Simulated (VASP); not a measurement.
**TePb: single point with LDA**

The system is TePb.

```
Te Pb
1.0
     0.00000    3.22705    3.22705
     3.22705    0.00000    3.22705
     3.22705    3.22705    0.00000
Te Pb
1 1
Direct
  0.50000 0.50000 0.50000
  0.00000 0.00000 0.00000
```

```yaml
Program: VASP 6.6.1
Task: single point
Functional: LDA
Potentials_or_basis: VASP PAW LDA potentials, release 64 (Te, Pb_d)
Cutoff: 500 eV
k_mesh: 6 × 6 × 6
Occupations: gaussian, width 0.1 eV
Spin: no spin polarisation
```

The pressure is -1.5 GPa and the band gap on the k mesh is 0.63 eV.

Levels at points of the mesh, in eV from the valence-band top:
```
           k point  band 7  band 8  band 9  band 10  band 11  band 12  band 13  band 14
(0.00, 0.00, 0.00)   -5.66   -1.36   -1.36    -1.36     3.99     3.99     3.99     5.77
(0.50, 0.00, 0.00)   -8.65   -0.88   -0.88     0.00     0.63     1.20     1.20     8.30
(0.50, 0.50, 0.00)   -7.36   -4.55   -2.83    -2.83     3.24     5.40     5.40     6.63
```

It took 16 s on 1 thread of Intel Xeon 8481C, with other jobs on the host, peak memory 0.18 GiB.

Caveat: spin-orbit coupling is left out, which moves the levels of the heavy elements. A k mesh can miss the band edges.
